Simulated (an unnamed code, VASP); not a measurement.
**CuO: VASP beside the unnamed code**

```
Cu O
1.0
     2.09140   -2.07036    0.16565
     2.09140    2.07036    0.16565
    -0.40136    0.00000    5.13830
Cu O
2 2
Direct
  0.00000 0.50000 0.00000
  0.50000 0.00000 0.50000
  0.49986 0.50014 0.25000
  0.50014 0.49986 0.75000
```

Alike in both runs: functional PBE; k mesh 8 × 8 × 4; occupations gaussian, width 0.05 eV; collinear spin.

The unnamed code relaxed the structure, and its values are those at the end. VASP's run is a single point on that final structure, the one shown.

|  | VASP | unnamed code |
| --- | --- | --- |
| version | VASP 6.6.1 | unnamed code |
| potentials or method | VASP PAW PBE potentials, release 64 (Cu_sv_GW, O) | scalar-relativistic, plane waves, PAW |
| plane-wave cutoff (eV) | 820 | 420 |
| valence electrons in the cell | 50 | 50 |

|  | VASP | unnamed code | unnamed code less VASP |
| --- | --- | --- | --- |
| gap on the k mesh at the Fermi level (eV) | none | none | - |
| pressure (GPa) | -0.7 | 0.0 | +0.66 |
| net moment per atom (μB) | 0.00 | 0.00 | 0.000 |

A gap of «none» marks a metal or a gap that the smearing closes. The unnamed code's warnings: seeded moment not kept.

Run times:

|  | VASP | unnamed code |
| --- | --- | --- |
| wall time | not given | 32 s |
| run on | 1 core | 8 threads |
| processor | AMD EPYC 9R14 (Zen 4) | Arm Neoverse V1 |
| launch command | `mpirun -np 1 vasp_std > vasp.out` | `dft run input.yaml --threads 8 --pin off --max-ram 22528MiB --backend cpu --events-out ev --progress --plain --runs-dir out` |

Each time is that of a single run on a shared host, so it is rough. The unnamed code's time covers its whole relaxation, of 15 steps. The unnamed code was a development build.
